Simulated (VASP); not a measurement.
# Pb in VASP: single point with PBE+D3(BJ)

Aim: the single point of Pb with PBE+D3(BJ).

Program: VASP 6.6.1. These are calculated values, not measurements. Logs are shortened: lines on timing, memory, paths and dates and some standing lists are left out, and cuts for length are marked.

### Step 1. The cell of the first run

The cell holds a slab with vacuum, 12 atoms: a = 7.014 Å, b = 7.014 Å, c = 22.727 Å, α = 90.00°, β = 90.00°, γ = 120.00°.

### Step 2. Single point, PBE+D3(BJ)

File INCAR:

```
ALGO = Normal ; DIPOL = 0.5 0.5 0.498
EDIFF = 1E-7 ; ENCUT = 520
GGA = PE ; IDIPOL = 3
ISIF = 2 ; ISMEAR = 0
IVDW = 12 ; LASPH = T
LCHARG = T ; LDIPOL = T
LELF = T ; LREAL = F
LVACPOTAV = T ; LVHAR = T
LWAVE = F ; NBANDS = 96
NELM = 60 ; PREC = Accurate
SIGMA = 0.1
```

File KPOINTS:

```
k-points
0
Gamma
  6 6 1
```

File POSCAR:

```
Pb
1.0
    7.0141808641      0.0000000000      0.0000000000
   -3.5070904321      6.0744588151      0.0000000000
    0.0000000000      0.0000000000     22.7270546935
Pb
12
Direct
    0.3333333333      0.1666666667      0.3740035880
    0.3333333333      0.6666666667      0.3740035880
    0.8333333333      0.1666666667      0.3740035880
    0.8333333333      0.6666666667      0.3740035880
    0.6666666667      0.3333333333      0.4982974381
    0.6666666667      0.8333333333      0.4982974381
    0.1666666667      0.3333333333      0.4982974381
    0.1666666667      0.8333333333      0.4982974381
    0.0000000000      0.5000000000      0.6226419814
    0.0000000000      0.0000000000      0.6226419814
    0.5000000000      0.5000000000      0.6226419814
    0.5000000000      0.0000000000      0.6226419814
```

Potentials or basis: VASP PAW PBE potentials, release 64 (Pb_d).

On the command line:

```
cat potpaw_PBE.64/Pb_d/POTCAR > POTCAR
mpirun -np 1 vasp_std > vasp.out
```

OUTCAR:

```text
EDIFF = 1E-7
   ENCUT = 520
   GGA = PE
   ISIF = 2
   ISMEAR = 0
   IVDW = 12
   LASPH = T
   LREAL = F
   NELM = 60
   PREC = Accurate
 IVDW          = 12

 ion  position               nearest neighbor table
   1  0.333  0.167  0.374-   7 3.48   5 3.48   8 3.48   3 3.51   3 3.51   4 3.51   4 3.51   2 3.51
                             2 3.51
   2  0.333  0.667  0.374-   8 3.48   6 3.48   7 3.48   4 3.51   4 3.51   3 3.51   3 3.51   1 3.51
                             1 3.51
   3  0.833  0.167  0.374-   5 3.48   7 3.48   6 3.48   1 3.51   1 3.51   2 3.51   2 3.51   4 3.51
                             4 3.51
   4  0.833  0.667  0.374-   6 3.48   8 3.48   5 3.48   2 3.51   2 3.51   1 3.51   1 3.51   3 3.51
                             3 3.51
   5  0.667  0.333  0.498-   3 3.48   1 3.48   4 3.48   9 3.48  12 3.48  11 3.48   7 3.51   7 3.51
                             8 3.51   8 3.51   6 3.51   6 3.51
   6  0.667  0.833  0.498-   4 3.48   2 3.48   3 3.48  10 3.48  11 3.48  12 3.48   8 3.51   8 3.51
                             7 3.51   7 3.51   5 3.51   5 3.51
   7  0.167  0.333  0.498-   1 3.48   3 3.48   2 3.48  11 3.48  10 3.48   9 3.48   5 3.51   5 3.51
                             6 3.51   6 3.51   8 3.51   8 3.51
   8  0.167  0.833  0.498-   2 3.48   4 3.48   1 3.48  12 3.48   9 3.48  10 3.48   6 3.51   6 3.51
                             5 3.51   5 3.51   7 3.51   7 3.51
   9  0.000  0.500  0.623-   5 3.48   8 3.48   7 3.48  11 3.51  11 3.51  12 3.51  12 3.51  10 3.51
[... 14 lines left out ...]
 A1 = (   7.0141808641,   0.0000000000,   0.0000000000)
 A2 = (  -3.5070904321,   6.0744588151,   0.0000000000)
 A3 = (   0.0000000000,   0.0000000000,  22.7270546935)

Analysis of symmetry for initial positions (statically):
=====================================================================
 Subroutine PRICEL returns following result:

  LATTYP: Found a hexagonal cell.
 ALAT       =     3.5070904321
 C/A-ratio  =     6.4803161292

  Lattice vectors:

 A1 = (   3.5070904321,   0.0000000000,   0.0000000000)
 A2 = (  -1.7535452161,   3.0372294075,   0.0000000000)
 A3 = (   0.0000000000,   0.0000000000,  22.7270546935)

   4 primitive cells build up your supercell.

 Routine SETGRP: Setting up the symmetry group for a
 hexagonal supercell.

 Subroutine GETGRP returns: Found  6 space group operations
 (whereof  6 operations were pure point group operations)
 out of a pool of 24 trial point group operations.

The static configuration has the point symmetry C_3v.

Analysis of symmetry for dynamics (positions and initial velocities):
=====================================================================
 Subroutine PRICEL returns following result:

[... 124 lines left out ...]
  volume/ion in A,a.u.               =      80.69       544.56
  Fermi-wavevector in a.u.,A,eV,Ry     =   0.913066  1.725444 11.343027  0.833689
  Thomas-Fermi vector in A             =   2.037534
   LORBIT       =      0    0 simple, 1 ext, 2 COOP (PROOUT), +10 PAW based schemes
   GGA     = PE    functional components
   LHFCALC =     F    Hartree Fock is set to
   AEXX    =    0.0000 exact exchange contribution
   IVDW    =    12    specifies the selected vdW correction
   LEPSILON=     F    determine dielectric tensor
   LRPA    =     F    only Hartree local field effects (RPA)
 non-spin polarized calculation
 Gauss-broadening in eV      SIGMA  =   0.10
  energy-cutoff  :      520.00
  volume of cell :      968.34
 maximum number of plane-waves:     26157
 NGX is ok and might be reduce to    54

 dipolmoment           0.000000      0.000000      0.000089 electrons x Angstroem

 number of electron     167.9999991 magnetization

 dipolmoment           0.000000      0.000000     -0.000059 electrons x Angstroem

 Free energy of the ion-electron system (eV)
  ---------------------------------------------------
  ext. energy  EPLUGINS =         0.00000000
  ---------------------------------------------------
  free energy    TOTEN  =       -41.00010669 eV

  energy without entropy =      -40.90964478  energy(sigma->0) =      -40.95487574

 E-fermi :   0.2696     XC(G=0):  -4.5251

 val. band max:        0.2181737518   @ k =   0.3333   0.1667   0.0000
 cond. band min:       0.2879240144   @ k =   0.3333   0.0000   0.0000
 fundamental gap:      0.0697502625
 Fermi energy:         0.2695849730

 k-point     1 :       0.0000    0.0000    0.0000
  band No.  band energies     occupation
      1     -16.8746      2.00000
      2     -16.8746      2.00000
      3     -16.8746      2.00000
      4     -16.8359      2.00000
      5     -16.8359      2.00000
      6     -16.8359      2.00000
[... 682 lines left out ...]
     95       2.7386      0.00000
     96       2.7416      0.00000

------------------------ aborting loop because EDIFF is reached ----------------------------------------

 Edisp (eV)   -3.47400

 E8    (eV) :    -1.8279

  FORCE on cell =-STRESS in cart. coord.  units (eV):
  Direction    XX          YY          ZZ          XY          YZ          ZX
  --------------------------------------------------------------------------------------
  -------------------------------------------------------------------------------------
  Total      -3.87952    -3.87952    -0.22788     0.00000     0.00000     0.00000
  in kB      -6.41891    -6.41891    -0.37704     0.00000     0.00000     0.00000
  external pressure =       -4.40 kB  Pullay stress =        0.00 kB

 VOLUME and BASIS-vectors are now :
 -----------------------------------------------------------------------------
  energy-cutoff  :      520.00
  volume of cell :      968.34
      direct lattice vectors                 reciprocal lattice vectors
     7.014180864  0.000000000  0.000000000     0.142568323  0.082311859  0.000000000
    -3.507090432  6.074458815  0.000000000     0.000000000  0.164623719  0.000000000
     0.000000000  0.000000000 22.727054694     0.000000000  0.000000000  0.044000422

 POSITION                                       TOTAL-FORCE (eV/Angst)
 -----------------------------------------------------------------------------------
      1.75355      1.01241      8.50000         0.000000     -0.000000     -0.000076
     -0.00000      4.04964      8.50000         0.000000      0.000000     -0.000076
      5.26064      1.01241      8.50000        -0.000000     -0.000000     -0.000076
      3.50709      4.04964      8.50000         0.000000      0.000000     -0.000076
      3.50709      2.02482     11.32483        -0.000000      0.000000      0.001350
      1.75355      5.06205     11.32483        -0.000000      0.000000      0.001350
      0.00000      2.02482     11.32483        -0.000000     -0.000000      0.001350
     -1.75355      5.06205     11.32483        -0.000000      0.000000      0.001350
     -1.75355      3.03723     14.15082         0.000000     -0.000000     -0.001274
      0.00000      0.00000     14.15082         0.000000     -0.000000     -0.001274
      1.75355      3.03723     14.15082         0.000000     -0.000000     -0.001274
      3.50709      0.00000     14.15082         0.000000     -0.000000     -0.001274
 -----------------------------------------------------------------------------------
    total drift:                                0.000000      0.000000     -0.000877

  FREE ENERGIE OF THE ION-ELECTRON SYSTEM (eV)
  ---------------------------------------------------
  free  energy   TOTEN  =       -44.4741017906 eV

  energy  without entropy=      -44.3836398777  energy(sigma->0) =      -44.42887083

 vacuum level on the upper side and lower side of the slab         4.223         4.223
```

OSZICAR:

```text
N       E                     dE             d eps       ncg     rms          rms(c)
DAV:   1     0.197415022402E+04    0.19742E+04   -0.75729E+04  1400   0.159E+03
DAV:   2     0.169597227507E+03   -0.18046E+04   -0.17777E+04  1424   0.467E+02
DAV:   3    -0.299828841464E+02   -0.19958E+03   -0.19721E+03  1552   0.209E+02
[... 17 lines left out ...]
DAV:  21    -0.410000975104E+02   -0.25165E-04   -0.19769E-06  1376   0.117E-02    0.701E-04
DAV:  22    -0.410001051141E+02   -0.76036E-05   -0.55386E-07   920   0.379E-03    0.608E-04
DAV:  23    -0.410001062025E+02   -0.10884E-05   -0.59314E-08   904   0.277E-03    0.222E-04
DAV:  24    -0.410001066403E+02   -0.43783E-06   -0.20994E-08   888   0.105E-03    0.614E-05
DAV:  25    -0.410001066940E+02   -0.53631E-07   -0.24555E-10   832   0.627E-04
   1 F= -.44474102E+02 E0= -.44428871E+02  d E =-.904619E-01
```

Wall time 37 min (1 thread of Intel Xeon Platinum 8488C (Sapphire Rapids), shared host); peak memory 1.1 GiB.

What came out:

```
Free energy                : -44.4741 eV
Band gap on the k mesh     : zero (bands 84 and 85 overlap by 1.28 eV)
Dispersion energy per atom : -0.290 eV
```

Caveat: spin-orbit coupling is left out, which moves the levels of the heavy elements.

The gap in the log of VASP goes by the Fermi energy; the results here count the filled bands.